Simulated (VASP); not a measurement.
Write the native input for VASP 6.6.1 that does the following.

```yaml
Task: single point
Functional: PBE
Potentials_or_basis: VASP PAW PBE potentials, release 64 (Ni, Cl)
Cutoff: 600 eV
k_mesh: 4 × 4 × 4
Occupations: tetrahedron
Spin: no spin polarisation
Dipole_correction: no
Further_INCAR_settings: ALGO = Normal; EDIFF = 1e-06; NBANDS = 36
```

The structure of Ni2Cl lies in POSCAR:

```
Ni2Cl
1.0
    0.0000000000      3.5954340000      3.5954340000
    3.5954340000      0.0000000000      3.5954340000
    3.5954340000      3.5954340000      0.0000000000
Ni Cl
4 2
Direct
    0.6250000000      0.6250000000      0.6250000000
    0.1250000000      0.6250000000      0.6250000000
    0.6250000000      0.6250000000      0.1250000000
    0.6250000000      0.1250000000      0.6250000000
    0.0000000000      0.0000000000      0.0000000000
    0.2500000000      0.2500000000      0.2500000000
```

The input as run:

INCAR

```
PREC = Accurate ; ENCUT = 600
EDIFF = 1E-6 ; ISMEAR = -4
SIGMA = 0.1 ; LREAL = False
LASPH = True ; NELM = 120
ALGO = Normal ; ISIF = 2
LWAVE = False ; LCHARG = False
GGA = PE ; NBANDS = 36
GGA_COMPAT = False
```

KPOINTS

```
Automatic mesh
0
Gamma
  4 4 4
```

Potentials or basis: VASP PAW PBE potentials, release 64 (Ni, Cl).

The run is started by

```sh
$ cat potpaw_PBE.64/Ni/POTCAR potpaw_PBE.64/Cl/POTCAR > POTCAR
$ mpirun -np 1 vasp_std > vasp.out
```

It gave:

* Pressure: -6.1 GPa
* Band gap on the k mesh: zero (bands 27 and 28 overlap by 0.55 eV)

Caveat: the k points lie up to 0.38 Å⁻¹ apart, too coarse for converged energies and pressures of a metal; the run has no spin polarisation; tetrahedron occupations give inexact forces and stress in metals.

It took 92 s on 1 thread of Intel Xeon 8259CL, on a shared host, peak memory 0.25 GiB.
